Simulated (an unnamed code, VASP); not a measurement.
# One calculation of Al, two programs

```
Al
1.0
     2.86234    0.00000    0.00000
     0.00000    4.04796    0.00000
     0.00000    0.00000   27.01819
Al
8
Direct
  0.50000 0.50000 0.31460
  0.00000 0.00000 0.36757
  0.50000 0.50000 0.42054
  0.00000 0.00000 0.47351
  0.50000 0.50000 0.52778
  0.00000 0.00000 0.57965
  0.50000 0.50000 0.63431
  0.00000 0.00000 0.68233
```

Alike in both runs: task single point; functional PBE; k mesh 37 × 26 × 1; occupations gaussian, width 0.1 eV; no spin polarisation.

```csv
,VASP,unnamed code
version,VASP 6.6.1,unnamed code
potentials or method,"VASP PAW PBE potentials, release 64 (Al)","scalar-relativistic, plane waves, PAW"
plane-wave cutoff (eV),520,420
valence electrons in the cell,24,24
```

|  | VASP | unnamed code | unnamed code less VASP |
| --- | --- | --- | --- |
| gap on the k mesh at the Fermi level (eV) | none | none | - |
| rms of the force components (eV/Å) | 0.058 | 0.058 | 0.0000 |
| work function, face that differs most (eV) | 4.15 | 4.15 | -0.003 |

Atom by atom the forces differ by 0.001 eV/Å (rms over components). A gap of «none» marks a metal or a gap that the smearing closes. With one functional, cell and mesh, what is left measures potentials, basis and numerics. The unnamed code's warnings: published levels not confirmed, xc potential rough in thin density.

Cost of the runs:

|  | VASP | unnamed code |
| --- | --- | --- |
| wall time | not given | 127 s |
| run on | 1 core | 1 thread |
| processor | virtual AMD Turin | Intel Xeon 6975P-C (Granite Rapids) |
| launch command | `mpirun -np 1 vasp_std > vasp.out` | `dft run input.yaml --threads 1 --pin off --max-ram 2211MiB --backend cpu --events-out ev --progress --plain --runs-dir out` |

Each time is that of a single run on a host shared with other jobs, which can slow it. A time includes anything else that the run computed. The unnamed code was a development build.
